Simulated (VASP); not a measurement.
# Al2O3 (Cmc2_1) in VASP: notebook

The runs below take Al2O3 through single point, with r2SCAN.

Everything below comes from runs of VASP 6.6.1. Logs are shortened: lines on timing, memory, paths and dates and some standing lists are left out, and cuts for length are marked.

## 1. The cell of the first run

The structure is orthorhombic, space group Cmc2_1 (No. 36). Conventional cell: a = 9.427 Å, b = 5.373 Å, c = 4.930 Å, α = 90.00°, β = 90.00°, γ = 90.00°. Al (site symmetry 1) has 4 O at 1.64 to 1.78 Å within 2.2 Å. Within 2.2 Å of O (site symmetry m) lie 2 Al at 1.64 Å. Within 2.3 Å of O (site symmetry 1) lie 3 Al at 1.75 to 1.78 Å.

## 2. Single point, r2SCAN (strain -0.0250 x Voigt [1, 1, 0, 0, 0, 0])

Contents of POSCAR:

```
Al2O3
1.0
    4.7135227740     -2.6865918020      0.0000000000
    4.7135227740      2.6865918020      0.0000000000
    0.0000000000      0.0000000000      4.9296434453
Al O
4 6
Direct
    0.9925494338      0.6712779167      0.9317266321
    0.3287220833      0.0074505662      0.9317266321
    0.6712779167      0.9925494338      0.4317266321
    0.0074505662      0.3287220833      0.4317266321
    0.7808976515      0.2191023485      0.4891345020
    0.8987415551      0.6590555385      0.5875761169
    0.3409444615      0.1012584449      0.5875761169
    0.6590555385      0.8987415551      0.0875761169
    0.1012584449      0.3409444615      0.0875761169
    0.2191023485      0.7808976515      0.9891345020
```

Contents of INCAR.step1:

```
PREC = Accurate ; ENCUT = 660
ISMEAR = 0 ; SIGMA = 0.05
LREAL = F ; LASPH = T
NELM = 120 ; NBANDS = 35
GGA = PE ; ALGO = Normal
EDIFF = 1E-5 ; LWAVE = T
LCHARG = F ; GGA_COMPAT = F
```

Contents of INCAR.step2:

```
PREC = Accurate ; ENCUT = 660
EDIFF = 1E-6 ; ISMEAR = 0
SIGMA = 0.05 ; LREAL = F
LASPH = T ; NELM = 120
ALGO = Normal ; ISIF = 2
LWAVE = F ; LCHARG = F
METAGGA = R2SCAN ; LMIXTAU = T
NBANDS = 35 ; ISTART = 1
GGA_COMPAT = F
```

Contents of KPOINTS:

```
Automatic mesh
0
Gamma
  6 6 6
```

Potentials or basis: VASP PAW PBE potentials, release 64 (Al, O).

Run with:

```
> cat potpaw_PBE.64/Al/POTCAR potpaw_PBE.64/O/POTCAR > POTCAR
> cp INCAR.step1 INCAR
> mpirun -np 1 vasp_std > vasp.out
> cp INCAR.step2 INCAR
> mpirun -np 1 vasp_std > vasp.out
```

OUTCAR:

```text
PREC = Accurate
   ENCUT = 660
   EDIFF = 1E-6
   ISMEAR = 0
   LREAL = F
   LASPH = T
   NELM = 120
   ISIF = 2
   METAGGA = R2SCAN
   ISTART = 1

 ion  position               nearest neighbor table
   1  0.993  0.671  0.932-  10 1.64   9 1.75   8 1.76   6 1.78   3 3.01   3 3.01   4 3.06   4 3.06
                             2 3.10   2 3.10   2 3.17
   2  0.329  0.007  0.932-  10 1.64   8 1.75   9 1.76   7 1.78   4 3.01   4 3.01   3 3.06   3 3.06
                             1 3.10   1 3.10   1 3.17
   3  0.671  0.993  0.432-   5 1.64   7 1.75   6 1.76   8 1.78   1 3.01   1 3.01   2 3.06   2 3.06
                             4 3.10   4 3.10   4 3.17
   4  0.007  0.329  0.432-   5 1.64   6 1.75   7 1.76   9 1.78   2 3.01   2 3.01   1 3.06   1 3.06
                             3 3.10   3 3.10   3 3.17
   5  0.781  0.219  0.489-   3 1.64   4 1.64
   6  0.899  0.659  0.588-   4 1.75   3 1.76   1 1.78
   7  0.341  0.101  0.588-   3 1.75   4 1.76   2 1.78
   8  0.659  0.899  0.088-   2 1.75   1 1.76   3 1.78
   9  0.101  0.341  0.088-   1 1.75   2 1.76   4 1.78
  10  0.219  0.781  0.989-   1 1.64   2 1.64

  LATTYP: Found a base centered orthorhombic cell.
 ALAT       =     5.3731836040
 B/A-ratio  =     1.7544618317
 C/A-ratio  =     0.9174530053

  Lattice vectors:

 A1 = (  -4.7135227740,  -2.6865918020,   0.0000000000)
 A2 = (   4.7135227740,  -2.6865918020,   0.0000000000)
 A3 = (   0.0000000000,   0.0000000000,   4.9296434453)

Analysis of symmetry for initial positions (statically):
=====================================================================
 Subroutine PRICEL returns:
 Original cell was already a primitive cell.

 Routine SETGRP: Setting up the symmetry group for a
 base centered orthorhombic supercell.

 Subroutine GETGRP returns: Found  4 space group operations
 (whereof  2 operations were pure point group operations)
 out of a pool of  8 trial point group operations.

The static configuration has the point symmetry C_1h.
 The point group associated with its full space group is C_2v.

Analysis of symmetry for dynamics (positions and initial velocities):
=====================================================================
 Subroutine PRICEL returns:
 Original cell was already a primitive cell.

 Routine SETGRP: Setting up the symmetry group for a
 base centered orthorhombic supercell.

 Subroutine GETGRP returns: Found  4 space group operations
 (whereof  2 operations were pure point group operations)
 out of a pool of  8 trial point group operations.

The dynamic configuration has the point symmetry C_1h.
 The point group associated with its full space group is C_2v.

 Subroutine INISYM returns: Found  4 space group operations
 (whereof  2 operations are pure point group operations),
 and found     1 'primitive' translations

----------------------------------------------------------------------------------------

                                     Primitive cell

  volume of cell :     124.8512

  direct lattice vectors                    reciprocal lattice vectors
     4.713522774 -2.686591802  0.000000000     0.106077773 -0.186109404  0.000000000
     4.713522774  2.686591802  0.000000000     0.106077773  0.186109404  0.000000000
     0.000000000  0.000000000  4.929643445     0.000000000  0.000000000  0.202854428

  length of vectors
     5.425409888  5.425409888  4.929643445     0.214217657  0.214217657  0.202854428

  position of ions in fractional coordinates (direct lattice)
     0.992549434  0.671277917  0.931726632
     0.328722083  0.007450566  0.931726632
     0.671277917  0.992549434  0.431726632
     0.007450566  0.328722083  0.431726632
     0.780897651  0.219102349  0.489134502
     0.898741555  0.659055538  0.587576117
     0.340944462  0.101258445  0.587576117
     0.659055538  0.898741555  0.087576117
     0.101258445  0.340944462  0.087576117
     0.219102349  0.780897651  0.989134502

  ion indices of the primitive-cell ions
   primitive index   ion index
                 1           1
                 2           2
                 3           3
                 4           4
                 5           5
                 6           6
                 7           7
                 8           8
                 9           9
                10          10

----------------------------------------------------------------------------------------

 KPOINTS: Automatic mesh

Automatic generation of k-mesh.
 Grid dimensions read from file:
 generate k-points for:    6    6    6

 Generating k-lattice:

  Cartesian coordinates                     Fractional coordinates (reciprocal lattice)
     0.017679629 -0.031018234  0.000000000     0.166666667  0.000000000  0.000000000
     0.017679629  0.031018234  0.000000000     0.000000000  0.166666667  0.000000000
     0.000000000  0.000000000  0.033809071     0.000000000  0.000000000  0.166666667

  Length of vectors
     0.035702943  0.035702943  0.033809071

  Shift w.r.t. Gamma in fractional coordinates (k-lattice)
     0.000000000  0.000000000  0.000000000

 Subroutine IBZKPT returns following result:
 ===========================================

 Found     52 irreducible k-points:

 Following reciprocal coordinates:
            Coordinates               Weight
  0.000000  0.000000  0.000000      1.000000
  0.166667 -0.000000  0.000000      4.000000
  0.333333 -0.000000  0.000000      4.000000
  0.500000 -0.000000  0.000000      2.000000
  0.166667  0.166667  0.000000      2.000000
  0.333333  0.166667  0.000000      4.000000
[... 16 lines left out ...]
  0.333333  0.333333  0.166667      4.000000
  0.500000  0.333333  0.166667      8.000000
 [... further k-points ...]
   k-points           NKPTS =     52   k-points in BZ     NKDIM =     52   number of bands    NBANDS=     35
   number of dos      NEDOS =    301   number of ions     NIONS =     10
   total plane-waves  NPLWV =  96768
   dimension x,y,z NGX =    48 NGY =   48 NGZ =   42
   dimension x,y,z NGXF=    96 NGYF=   96 NGZF=   84
   ions per type =               4   6
   NGX,Y,Z   is equivalent  to a cutoff of  14.71, 14.71, 14.16 a.u.
   NGXF,Y,Z  is equivalent  to a cutoff of  29.42, 29.42, 28.33 a.u.
 SYSTEM =  unknown system
   PREC   = accura    normal or accurate (medium, high low for compatibility)
   ISTART =      1    job   : 0-new  1-cont  2-samecut
   ICHARG =      0    charge: 1-file 2-atom 10-const
   ISPIN  =      1    spin polarized calculation?
   LNONCOLLINEAR =      F non collinear calculations
   LSORBIT =      F    spin-orbit coupling
   LASPH  =      T    aspherical Exc in radial PAW
   ENCUT  =  660.0 eV  48.51 Ry    6.96 a.u.  11.36 11.36 10.33*2*pi/ulx,y,z
   NELM   =    120;   NELMIN=  2; NELMDL=  0     # of ELM steps
   EDIFF  = 0.1E-05   stopping-criterion for ELM
   LREAL  =      F    real-space projection
   EDIFFG = 0.1E-04   stopping-criterion for IOM
   NSW    =      0    number of steps for IOM
   IBRION =     -1    ionic relax: 0-MD 1-quasi-New 2-CG
   NFREE  =      0    steps in history (QN), initial steepest desc. (CG)
   ISIF   =      2    stress and relaxation
   ISYM   =      2    0-nonsym 1-usesym 2-fastsym
   POTIM  = 0.5000    time-step for ionic-motion
   TEBEG  =    0.0;   TEEND  =   0.0 temperature during run
   PSTRESS=    0.0 pullay stress
   NELECT =      48.0000    total number of electrons
   NUPDOWN=      -1.0000    fix difference up-down
   EMIN   =  10.00;   EMAX   =-10.00  energy-range for DOS
   EFERMI =   0.00;   METHOD = LEGACY
   ISMEAR =     0;   SIGMA  =   0.05  broadening in eV -4-tet -1-fermi 0-gaus
   EFERMI_NEDOS =   21; number of points for ismear=-14 and -15
   IALGO  =     38    algorithm
   IMIX   =      4    mixing-type and parameters
     AMIX     =   0.40;   BMIX     =  1.00
     AMIX_MAG =   1.60;   BMIX_MAG =  1.00
  volume/ion in A,a.u.               =      12.49        84.25
  Fermi-wavevector in a.u.,A,eV,Ry     =   1.190395  2.249520 19.279993  1.417039
  Thomas-Fermi vector in A             =   2.326480
   LORBIT       =      0    0 simple, 1 ext, 2 COOP (PROOUT), +10 PAW based schemes
   METAGGA = R2SCAN    functional components
   LHFCALC =     F    Hartree Fock is set to
   AEXX    =    0.0000 exact exchange contribution
   IVDW    =     0    specifies the selected vdW correction
   LEPSILON=     F    determine dielectric tensor
   LRPA    =     F    only Hartree local field effects (RPA)
 non-spin polarized calculation
 Gauss-broadening in eV      SIGMA  =   0.05
  energy-cutoff  :      660.00
  volume of cell :      124.85
 maximum number of plane-waves:      4836
 NGX is ok and might be reduce to    48
   NGX = 23   NGY = 23   NGZ = 21

 number of electron      48.0000002 magnetization

 Free energy of the ion-electron system (eV)
  ---------------------------------------------------
  ext. energy  EPLUGINS =         0.00000000
  ---------------------------------------------------
  free energy    TOTEN  =       -95.05035343 eV

  energy without entropy =      -95.05035343  energy(sigma->0) =      -95.05035343

 E-fermi :   1.7192     XC(G=0):  -9.6981

 val. band max:        1.4999119948   @ k =   0.0000   0.0000   0.0000
 cond. band min:       6.8270605089   @ k =   0.0000   0.0000   0.0000
 fundamental gap:      5.3271485140
 Fermi energy:         1.7191791462

 k-point     1 :       0.0000    0.0000    0.0000
  band No.  band energies     occupation
      1     -18.1916      2.00000
      2     -17.0308      2.00000
      3     -16.9746      2.00000
      4     -16.8318      2.00000
      5     -15.3617      2.00000
      6     -15.3338      2.00000
[... 27 lines left out ...]
     34      13.1536      0.00000
     35      14.3250      0.00000
[... 843 lines left out ...]
      5     -15.4807      2.00000
      6     -15.3560      2.00000
[... 27 lines left out ...]
     34      14.1797      0.00000
     35      14.8231      0.00000

 [... further k-points ...]

------------------------ aborting loop because EDIFF is reached ----------------------------------------

  FORCE on cell =-STRESS in cart. coord.  units (eV):
  Direction    XX          YY          ZZ          XY          YZ          ZX
  --------------------------------------------------------------------------------------
  -------------------------------------------------------------------------------------
  Total       12.1133363      7.2451774      2.2920843      0.0000000      0.0000000      0.0000000
  in kB      155.4467187     92.9751332     29.4136131      0.0000000      0.0000000      0.0000000
  external PRESSURE =      92.6118217 kB  Pullay stress =       0.0000000 kB

 VOLUME and BASIS-vectors are now :
 -----------------------------------------------------------------------------
  energy-cutoff  :      660.00
  volume of cell :      124.85
      direct lattice vectors                 reciprocal lattice vectors
     4.713522774 -2.686591802  0.000000000     0.106077773 -0.186109404  0.000000000
     4.713522774  2.686591802  0.000000000     0.106077773  0.186109404  0.000000000
     0.000000000  0.000000000  4.929643445     0.000000000  0.000000000  0.202854428

 POSITION                                       TOTAL-FORCE (eV/Angst)
 -----------------------------------------------------------------------------------
      7.84249     -0.86313      4.59308        -0.714696      0.137409     -0.504206
      1.58456     -0.86313      4.59308         0.714696      0.137409     -0.504206
      7.84249      0.86313      2.12826        -0.714696     -0.137409     -0.504206
      1.58456      0.86313      2.12826         0.714696     -0.137409     -0.504206
      4.71352     -1.50931      2.41126         0.000000      0.530334      0.345617
      7.34271     -0.64394      2.89654         0.190843     -0.061984      0.331398
      2.08433     -0.64394      2.89654        -0.190843     -0.061984      0.331398
      7.34271      0.64394      0.43172         0.190843      0.061984      0.331398
      2.08433      0.64394      0.43172        -0.190843      0.061984      0.331398
      4.71352      1.50931      4.87608         0.000000     -0.530334      0.345617
 -----------------------------------------------------------------------------------
    total drift:                                0.000000     -0.000000     -0.001061

  FREE ENERGIE OF THE ION-ELECTRON SYSTEM (eV)
  ---------------------------------------------------
  free  energy   TOTEN  =       -95.0503534323 eV

  energy  without entropy=      -95.0503534323  energy(sigma->0) =      -95.05035343
```

It took 29 min on 1 thread of Intel Xeon 8259CL, shared host; peak memory 0.48 GiB.

Results:

| Quantity | Value |
| --- | --- |
| Free energy | -95.0504 eV |
| Pressure | 9.3 GPa |
| Largest force | 0.885 eV/Å |
| Band gap on the k mesh | 5.33 eV |

Forces on the atoms (eV/Å):
```
Al  -0.715  0.137 -0.504
Al   0.715  0.137 -0.504
Al  -0.715 -0.137 -0.504
Al   0.715 -0.137 -0.504
O    0.000  0.530  0.346
O    0.191 -0.062  0.331
O   -0.191 -0.062  0.331
O    0.191  0.062  0.331
O   -0.191  0.062  0.331
O    0.000 -0.530  0.346
```

Levels at points of the mesh, in eV from the valence-band top:
```tsv
k point	band 22	band 23	band 24	band 25	band 26	band 27
(0.00, 0.00, 0.00)	-0.53	-0.02	0.00	5.33	9.63	9.99
(0.50, 0.00, 0.00)	-0.49	-0.24	-0.22	7.68	7.96	9.90
(0.50, 0.50, 0.00)	-0.66	-0.29	-0.27	7.41	8.07	9.58
(0.00, 0.00, 0.50)	-0.51	-0.11	-0.11	7.83	7.83	9.41
(0.50, 0.00, 0.50)	-0.47	-0.17	-0.17	8.83	8.83	9.28
(0.50, 0.50, 0.50)	-0.79	-0.29	-0.29	8.96	8.96	9.03
```

Caveat: the cell differs from its parent crystal (strain -0.0250 x Voigt [1, 1, 0, 0, 0, 0]); the stress differs along the axes, from 3 to 16 GPa; the PAW data sets were made with another functional, which shifts forces and pressure a little. A k mesh can miss the band edges.

## 3. Single point, r2SCAN (strain +0.0250 x Voigt [1, 1, 0, 0, 0, 0])

Edit POSCAR of step 2 so:

```diff
@@ -2,4 +2,4 @@
 1.0
-    4.7135227740     -2.6865918020      0.0000000000
-    4.7135227740      2.6865918020      0.0000000000
+    4.9552418906     -2.8243657406      0.0000000000
+    4.9552418906      2.8243657406      0.0000000000
     0.0000000000      0.0000000000      4.9296434453
```

Contents of INCAR.step1:

```
PREC     = Accurate       # precision mode
ENCUT    = 660            # plane-wave cutoff, eV
ISMEAR   = 0              # smearing method
SIGMA    = 0.05           # smearing width, eV
LREAL    = False          # projectors in reciprocal space
LASPH    = True           # aspherical terms in the spheres
NELM     = 120            # most SCF steps
NBANDS   = 35             # bands
GGA      = PE             # functional
ALGO     = Normal         # electronic algorithm
EDIFF    = 1E-5           # SCF threshold, eV
LWAVE    = True           # write WAVECAR
LCHARG   = False          # write CHGCAR
GGA_COMPAT= False
```

Contents of INCAR.step2:

```
PREC     = Accurate       # precision mode
ENCUT    = 660            # plane-wave cutoff, eV
EDIFF    = 1E-6           # SCF threshold, eV
ISMEAR   = 0              # smearing method
SIGMA    = 0.05           # smearing width, eV
LREAL    = False          # projectors in reciprocal space
LASPH    = True           # aspherical terms in the spheres
NELM     = 120            # most SCF steps
ALGO     = Normal         # electronic algorithm
ISIF     = 2              # what is computed and relaxed
LWAVE    = False          # write WAVECAR
LCHARG   = True           # write CHGCAR
METAGGA  = R2SCAN         # meta-GGA
LMIXTAU  = True         
LELF     = True           # ELF
LVHAR    = True         
NBANDS   = 35             # bands
ISTART   = 1            
GGA_COMPAT= False
```

KPOINTS is that of step 2.

Potentials or basis: VASP PAW PBE potentials, release 64 (Al, O).

Run with:

```
> cat potpaw_PBE.64/Al/POTCAR potpaw_PBE.64/O/POTCAR > POTCAR
> cp INCAR.step1 INCAR
> mpirun -np 1 vasp_std > vasp.out
> cp INCAR.step2 INCAR
> mpirun -np 1 vasp_std > vasp.out
```

Wall time 32 min (1 thread of Intel Xeon 8259CL, shared host); peak memory 0.49 GiB.

It converged, with:

```
Free energy            : -95.0950 eV
Pressure               : -7.8 GPa
Largest force          : 0.582 eV/Å
Band gap on the k mesh : 4.60 eV
```

Forces on the atoms (eV/Å):
```
Al   0.456 -0.095  0.348
Al  -0.456 -0.095  0.348
Al   0.456  0.095  0.348
Al  -0.456  0.095  0.348
O    0.000 -0.416 -0.250
O   -0.147  0.042 -0.223
O    0.147  0.042 -0.223
O   -0.147 -0.042 -0.223
O    0.147 -0.042 -0.223
O    0.000  0.416 -0.250
```

Stress tensor (GPa, compression positive):
```
-12.07   0.00   0.00
  0.00  -8.04   0.00
  0.00   0.00  -3.15
```

Levels at points of the mesh, in eV from the valence-band top:
```tsv
k point	band 22	band 23	band 24	band 25	band 26	band 27
(0.00, 0.00, 0.00)	-0.45	-0.06	0.00	4.60	9.06	9.22
(0.50, 0.00, 0.00)	-0.41	-0.23	-0.21	6.81	7.24	9.20
(0.50, 0.50, 0.00)	-0.57	-0.18	-0.16	6.47	7.47	8.98
(0.00, 0.00, 0.50)	-0.40	-0.17	-0.17	7.01	7.01	8.72
(0.50, 0.00, 0.50)	-0.49	-0.09	-0.09	8.01	8.01	8.64
(0.50, 0.50, 0.50)	-0.68	-0.20	-0.20	8.02	8.02	8.50
```

Caveat: the cell differs from its parent crystal (strain +0.0250 x Voigt [1, 1, 0, 0, 0, 0]); the stress differs along the axes, from -12 to -3 GPa; the PAW data sets were made with another functional, which shifts forces and pressure a little. A k mesh can miss the band edges.
